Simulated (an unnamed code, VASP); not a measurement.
One calculation of CsScCl3, two programs

```xyz
10
Lattice="-3.6685 3.6685 5.1844 3.6685 -3.6685 5.1844 3.6685 3.6685 -5.1844" Properties=species:S:1:pos:R:3 pbc="T T T"
Cs    0.0000    0.0000    2.5922
Cs    0.0000    0.0000    7.7765
Sc    0.0000    3.6685    0.0000
Sc    3.6685    0.0000    0.0000
Cl    0.0000    3.6685    2.5922
Cl    3.6685    0.0000    2.5922
Cl    1.8330    5.5015    0.0000
Cl    1.8355    1.8330    0.0000
Cl    1.8355   -1.8330    5.1844
Cl    1.8330    1.8355    5.1844
```

Alike in both runs: functional PBE; k mesh 4 × 4 × 4; occupations gaussian, width 0.1 eV; no spin polarisation.

The unnamed code relaxed the structure, and its values are those at the end. VASP's run is a single point on that final structure, the one shown.

|  | VASP | unnamed code |
| --- | --- | --- |
| version | VASP 6.6.1 | unnamed code |
| potentials or method | VASP PAW PBE potentials, release 64 (Cs_sv, Sc_sv, Cl) | scalar-relativistic, plane waves, PAW |
| plane-wave cutoff (eV) | 520 | 420 |
| valence electrons in the cell | 82 | 82 |

The unnamed code gave:

```
gap on the k mesh at the Fermi level (eV) : none
pressure (GPa)                            : 0.0
rms of the force components (eV/Å)        : 0.004
```

Task: What did VASP give for the same quantities?

Result: gap on the k mesh at the Fermi level (eV): none; pressure (GPa): 0.1; rms of the force components (eV/Å): 0.004.

A gap of «none» marks a metal or a gap that the smearing closes.

Spin-orbit coupling is off throughout.

Run times:

|  | unnamed code | VASP |
| --- | --- | --- |
| wall time | 54 s | not given |
| run on | 1 thread | 1 core |
| processor | Arm Neoverse V2 | Intel Xeon 6975P-C (Granite Rapids) |
| launch command | `dft run input.yaml --threads 1 --pin off --max-ram 2560MiB --backend cpu --events-out ev --progress --plain --runs-dir out` | `mpirun -np 1 vasp_std > vasp.out` |

Each run was timed once on a host shared with other jobs, which can slow it. The unnamed code's time covers its whole relaxation, of 5 steps. The unnamed code was a development build.
